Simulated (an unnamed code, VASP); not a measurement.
CuO in VASP and in the unnamed code

```xyz
4
Lattice="2.3418 -1.7113 0.0000 2.3418 1.7113 0.0000 -0.8500 0.0000 5.0579" Properties=species:S:1:pos:R:3 pbc="T T T"
Cu    0.7459   -0.8557    2.5289
Cu    1.1709    0.8557    0.0000
O     1.7043    0.2793    3.7934
O     2.1293   -0.2793    1.2645
```

Alike in both runs: functional PBEsol; k mesh 10 × 10 × 5; occupations fermi-dirac, width 0.05 eV; no spin polarisation; Hubbard terms Cu d U = 3.0 eV.

```csv
,VASP,unnamed code
version,VASP 6.6.1,unnamed code
potentials or method,"VASP PAW PBE potentials, release 64 (Cu_sv_GW, O)",unnamed-code PAW
plane-wave cutoff (eV),820,420
valence electrons in the cell,50,50
task,single point,band structure
```

The unnamed code gave:

| Property | Result |
| --- | --- |
| gap on the k mesh at the Fermi level (eV) | none |
| pressure (GPa) | -1.4 |
| traceless stress, the component that is largest in VASP (GPa) | 1.84 |
| rms of the force components (eV/Å) | 0.117 |

**Question.** What did VASP give for the same quantities?

**Answer.** gap on the k mesh at the Fermi level (eV): none; pressure (GPa): -3.4; traceless stress, the component that is largest in VASP (GPa): 2.09; rms of the force components (eV/Å): 0.122.

VASP's potentials were made for PBE, not for PBEsol. The programs project onto different local orbitals, so the same U acts differently, and such runs can settle in different states. Atom by atom the forces differ by 0.005 eV/Å (rms over components). A gap of «none» marks a metal or a gap that the smearing closes.

How long it took:

- unnamed code: 6.4 s of wall time on 2 threads of an Intel Xeon 6975P-C (Granite Rapids), started by `dft run input.yaml --threads 2 --pin off --max-ram 5632MiB --backend cpu --events-out ev --progress --plain --runs-dir out`.

Each time is that of a single run on a shared host, so it is rough. A time includes anything else that the run computed. The unnamed code was a development build. These times show the scale of the cost.
